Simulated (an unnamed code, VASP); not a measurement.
Ru: VASP beside the unnamed code

```
CELL_PARAMETERS angstrom
2.55908 0.00000 0.00000
0.00000 2.55908 0.00000
0.00000 0.00000 2.55908
ATOMIC_POSITIONS crystal
Ru 0.00000 0.00000 0.00000
```

Alike in both runs: task single point; functional LDA; k mesh 14 × 14 × 14; occupations fermi-dirac, width 0.1 eV; no spin polarisation.

```csv
,VASP,unnamed code
version,VASP 6.6.1,unnamed code
potentials or method,"VASP PAW LDA potentials, release 64 (Ru_pv), cutoff 520 eV","plane waves (420 eV) with PAW, scalar-relativistic"
valence electrons in the cell,14,16
```

```tsv
	VASP	unnamed code	unnamed code less VASP
pressure (GPa)	-22.1	-22.6	-0.48
```

LDA's correlation is that of Perdew and Zunger in VASP and of Perdew and Wang (1992) in the unnamed code. VASP's potentials hold 14 valence electrons a cell and the unnamed code's 16, so a difference there can come from the potentials and not from the codes.

Cost of the runs:

|  | VASP | unnamed code |
| --- | --- | --- |
| wall time | not given | 0.77 s |
| run on | 1 core | 2 threads |
| processor | Intel Xeon 8259CL | Arm Neoverse V2 |
| launch command | `mpirun -np 1 vasp_std > vasp.out` | `dft run input.yaml --threads 2 --pin off --max-ram 5120MiB --backend cpu --events-out ev --progress --plain --runs-dir out` |

Each run was timed once on a host shared with other jobs, which can slow it. A time includes anything else that the run computed. The unnamed code was a development build.
